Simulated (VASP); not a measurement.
Write the native input for VASP 6.6.1 that does the following.

* Task: single point
* Functional: PBE
* Potentials or basis: VASP PAW PBE potentials, release 64 (Mg_sv, O)
* Cutoff: 840 eV
* k mesh: 4 × 4 × 4
* Occupations: gaussian, width 0.02 eV
* Spin: no spin polarisation
* Dipole correction: no
* Further INCAR settings: ALGO = Normal; EDIFF = 1e-06; NBANDS = 15

The structure of MgO lies in POSCAR:

```
MgO
1.0
    0.0000000000      2.1050000000      2.1050000000
    2.1050000000      0.0000000000      2.1050000000
    2.1050000000      2.1050000000      0.0000000000
Mg O
1 1
Direct
    0.0000000000      0.0000000000      0.0000000000
    0.5000000000      0.5000000000      0.5000000000
```

These files were run (other wordings do the same):

INCAR

```
PREC = Accurate ; ENCUT = 840
EDIFF = 1E-6 ; ISMEAR = 0
SIGMA = 0.02 ; LREAL = False
LASPH = True ; NELM = 120
ALGO = Normal ; ISIF = 2
LWAVE = False ; LCHARG = False
GGA = PE ; NBANDS = 15
GGA_COMPAT = False
```

KPOINTS

```
Automatic mesh
0
Gamma
  4 4 4
```

Potentials or basis: VASP PAW PBE potentials, release 64 (Mg_sv, O).

Launch:

```console
$ cat potpaw_PBE.64/Mg_sv/POTCAR potpaw_PBE.64/O/POTCAR > POTCAR
$ mpirun -np 1 vasp_std > vasp.out
```

Results of the run:

```yaml
Pressure: 5.0 GPa
Band_gap_on_the_k_mesh: 4.75 eV
```

Caveat: the k points lie up to 0.65 Å⁻¹ apart.

Wall time 5.5 s on 1 thread of Intel(R) Xeon(R) Platinum 8488C (Sapphire Rapids), with other jobs on the host, peak memory 0.15 GiB.
